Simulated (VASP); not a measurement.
The system is CaSb3.

```
Ca Sb
1.0
     5.68256    0.00000    0.00000
    -2.84128    4.92124    0.00000
     0.00000    0.00000    4.40993
Ca Sb
1 3
Direct
  0.00000 0.00000 0.00000
  0.50000 0.00000 0.50000
  0.00000 0.50000 0.50000
  0.50000 0.50000 0.50000
```

The cell was generated, and may not be a known phase.

```yaml
Program: VASP 6.6.1
Task: relaxation of cell and atoms
Functional: PBE
Potentials_or_basis: VASP PAW PBE potentials, release 64 (Ca_sv, Sb)
Cutoff: 600 eV
k_mesh: 6 × 6 × 4
Occupations: gaussian, width 0.1 eV
Spin: no spin polarisation
```

At the start: pressure 6.9 GPa; volume 30.83 Å³/atom.

Problem. Where does the relaxation end?

Solution. Over 12 steps the energy falls by 305.8 meV/atom and the volume is 29.66 Å³/atom (-3.8 %); space group P6/mmm (No. 191, to 0.1 Å) before and after.

The path:
| step | energy change (eV) | largest force (eV/Å) | pressure (GPa) | volume (Å³) |
| --- | --- | --- | --- | --- |
| 1 | 0.0000 | 0.0000 | 6.92 | 123.32 |
| 2 | -0.6017 | 0.0000 | -3.91 | 147.73 |
| 3 | -0.6769 | 0.0000 | -1.76 | 140.38 |
| 4 | -0.6783 | 0.0000 | -2.02 | 141.15 |
| 5 | -0.8521 | 0.0000 | -1.87 | 135.18 |
| 6 | -1.0648 | 0.0000 | -1.01 | 126.01 |
| 7 | -0.8126 | 0.0000 | 4.22 | 106.88 |
| 8 | -1.2111 | 0.0000 | -0.10 | 119.92 |
| 9 | -1.2221 | 0.0000 | 0.40 | 117.59 |
| 10 | -1.2222 | 0.0000 | 0.28 | 118.08 |
| 11 | -1.2218 | 0.0000 | -0.32 | 119.26 |
| 12 | -1.2233 | 0.0000 | -0.01 | 118.63 |

Final structure:
```cif
data_structure
_symmetry_space_group_name_H-M 'P 1'
_symmetry_Int_Tables_number 1
_cell_length_a 6.2661
_cell_length_b 6.2661
_cell_length_c 3.4888
_cell_angle_alpha 90.000
_cell_angle_beta 90.000
_cell_angle_gamma 120.000
_cell_volume 118.63
loop_
_atom_site_label
_atom_site_type_symbol
_atom_site_fract_x
_atom_site_fract_y
_atom_site_fract_z
_atom_site_occupancy
Ca1 Ca 0.00000 0.00000 0.00000 1
Sb1 Sb 0.50000 0.00000 0.50000 1
Sb2 Sb 0.00000 0.50000 0.50000 1
Sb3 Sb 0.50000 0.50000 0.50000 1
```

Caveat: a cell axis changed by over 15 % at a fixed basis, so the end point is rough; an odd number of electrons without spin polarisation forces a metal; a magnetic or distorted state may lie lower.

Timing: the PBE cell relaxation behind this (4 atoms in its input) took 6.9 min on one MPI rank of AMD EPYC 7R13 (Zen 3). Command: `mpirun -np 1 vasp_std > vasp.out`. The host was shared, so the time is rough.
